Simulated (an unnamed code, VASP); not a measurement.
**One calculation of ZnS, two programs**

```xyz
2
Lattice="0.0000 2.6485 2.6485 2.6485 0.0000 2.6485 2.6485 2.6485 0.0000" Properties=species:S:1:pos:R:3 pbc="T T T"
Zn    3.9727    3.9727    3.9727
S     0.0000    0.0000    0.0000
```

Alike in both runs: functional LDA; k mesh 16 × 16 × 16; occupations fermi-dirac, width 0.08 eV; no spin polarisation.

The unnamed code relaxed the structure, and its values are those at the end. VASP's run is a single point on that final structure, the one shown.

|  | VASP | unnamed code |
| --- | --- | --- |
| version | VASP 6.6.1 | unnamed code |
| potentials or method | VASP PAW LDA potentials, release 64 (Zn, S) | PAW with the unnamed code's default frozen-core files, scalar-relativistic |
| plane-wave cutoff (eV) | 520 | 420 |
| valence electrons in the cell | 18 | 18 |

VASP gave:

| Property | Result |
| --- | --- |
| pressure (GPa) | 0.2 |

Question: Estimate the unnamed code's values.

Answer: Pressure (GPa): 0.0.

LDA's correlation is that of Perdew and Zunger in VASP and of Perdew and Wang (1992) in the unnamed code.

Time and hardware:

- unnamed code: 35 s of wall time on 1 thread of an Arm Neoverse V1, started by `dft run input.yaml --threads 1 --pin off --max-ram 3072MiB --backend cpu --events-out ev --progress --plain --runs-dir out`.

Each run was timed once on a host shared with other jobs, which can slow it. The unnamed code's time covers its whole relaxation, of 5 steps. The unnamed code was a development build.
